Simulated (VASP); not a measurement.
Al2Cu, 6 atoms in the cell. Symmetry: I4/mcm, No. 140, tetragonal system. The conventional cell has a = 5.871 Å, b = 5.871 Å, c = 4.883 Å, α = 90.00°, β = 90.00°, γ = 90.00°. Within 3.3 Å of Al (site symmetry m2m) lie 4 Cu at 2.52 Å and 11 Al at 2.64 to 3.12 Å. Within 3.2 Å of Cu (site symmetry 422) lie 2 Cu at 2.44 Å and 8 Al at 2.52 Å.  This cell differs from its parent crystal: strain -0.030 along x and y, +0.000 along z.

* Program: VASP 6.6.1
* Task: single point
* Functional: PBE
* Potentials or basis: VASP PAW PBE potentials, release 64 (Al, Cu)
* Cutoff: 520 eV
* k mesh: 12 × 12 × 12
* Occupations: gaussian, width 0.15 eV
* Spin: no spin polarisation
* Dipole correction: no
* Further INCAR settings: ALGO = Fast; EDIFF = 1e-06; NBANDS = 26

Potentials or basis: VASP PAW PBE potentials, release 64 (Al, Cu).

Command:

```console
$ cat potpaw_PBE.64/Al/POTCAR potpaw_PBE.64/Cu/POTCAR > POTCAR
$ mpirun -np 1 vasp_std > vasp.out
```

Hardware: 1 thread of Intel Xeon 8259CL, with other jobs on the host.

Estimate the wall time of this run.

It took 14 min on 1 thread of Intel Xeon 8259CL, with other jobs on the host, peak memory 0.42 GiB. Counts: scf iterations 17, k points 163.
